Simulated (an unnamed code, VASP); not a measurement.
**Two plane-wave programs on Zr**

```
Zr
1.0
     3.13504    0.00000    0.00000
    -1.56752    2.88296    0.00000
     0.00000    0.00000    5.14700
Zr
2
Direct
  0.33333 0.66667 0.25000
  0.66667 0.33333 0.75000
```

Change from the starting cell: strain -0.0300 x Voigt [1, -1, 0, 0, 0, 0], atoms carried along.

Alike in both runs: task single point; functional PBE; k mesh 18 × 18 × 10; occupations gaussian, width 0.15 eV; no spin polarisation.

|  | VASP | unnamed code |
| --- | --- | --- |
| version | VASP 6.6.1 | unnamed code |
| potentials or method | VASP PAW PBE potentials, release 64 (Zr_sv) | scalar-relativistic, plane waves, PAW |
| plane-wave cutoff (eV) | 520 | 420 |
| valence electrons in the cell | 24 | 24 |

The unnamed code gave:

```
gap on the k mesh at the Fermi level (eV)                     : none
pressure (GPa)                                                : 0.6
traceless stress, the component that is largest in VASP (GPa) : -2.86
rms of the force components (eV/Å)                            : 0.055
```

Question: Which values does VASP return?

Answer: gap on the k mesh at the Fermi level (eV): none; pressure (GPa): 0.6; traceless stress, the component that is largest in VASP (GPa): -2.87; rms of the force components (eV/Å): 0.054.

Atom by atom the forces differ by 0.000 eV/Å (rms over components). A gap of «none» marks a metal or a gap that the smearing closes.

How long it took:

|  | VASP | unnamed code |
| --- | --- | --- |
| wall time | not given | 18 s |
| run on | 1 core | 1 thread |
| processor | Intel Xeon 6975P-C (Granite Rapids) | Arm Neoverse V1 |
| launch command | `mpirun -np 1 vasp_std > vasp.out` | `dft run input.yaml --threads 1 --pin off --max-ram 2560MiB --backend cpu --events-out ev --progress --plain --runs-dir out` |

Each time is that of a single run on a host shared with other jobs, which can slow it. A run may also have computed things that aren't shown. The unnamed code was a development build. These times show the scale of the cost.
